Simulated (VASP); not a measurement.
Here is a VASP 6.6.1 calculation.

Contents of INCAR:

```
SYSTEM = InAsH2
PREC = Accurate
ENCUT = 400
EDIFF = 1E-6
ISMEAR = 0
SIGMA = 0.05
LREAL = .FALSE.
LASPH = .TRUE.
NELM = 120
ALGO = Normal
ISIF = 2
LWAVE = .FALSE.
LCHARG = .TRUE.
LDIPOL = .TRUE.
IDIPOL = 3
DIPOL = 0.5 0.5 0.498
GGA = PE
IVDW = 12
LELF = .TRUE.
LVHAR = .TRUE.
LVACPOTAV = .TRUE.
NBANDS = 18
GGA_COMPAT = .FALSE.
NELMDL = -8
```

KPOINTS

```
regular mesh
0
G
  27 27 1
  0 0 0
```

Contents of POSCAR:

```
InAsH2
1.0
    4.3582933071      0.0000000000      0.0000000000
   -2.1791466536      3.7743927211      0.0000000000
    0.0000000000      0.0000000000     22.1158975634
In As H
1 1 2
Direct
    0.3333333333      0.6666666667      0.5146108854
    0.6666666667      0.3333333333      0.4756325891
    0.3333333333      0.6666666667      0.5930529171
    0.6666666667      0.3333333333      0.4069470829
```

Potentials or basis: VASP PAW PBE potentials, release 64 (In_d, As, H).

Launch:

```sh
$ cat potpaw_PBE.64/In_d/POTCAR potpaw_PBE.64/As/POTCAR potpaw_PBE.64/H/POTCAR > POTCAR
$ mpirun -np 1 vasp_std > vasp.out
```

**Question.** Predict the largest force.

**Answer.** 0.093 eV/Å.

**Question.** What does it give for the band gap on the k mesh?

**Answer.** 1.42 eV.

Forces in eV/Å, atoms in the order of the input:
```
In   0.000  0.000  0.027
As   0.000  0.000  0.079
H    0.000  0.000 -0.013
H    0.000  0.000 -0.093
```

Caveat: spin-orbit coupling is left out, which moves the levels of the heavy elements.

The PBE+D3(BJ) single point behind this (4 atoms in its input) took 15 min (wall time) on one MPI rank of Intel Xeon 8259CL. The host was shared with other jobs, which can slow a run.
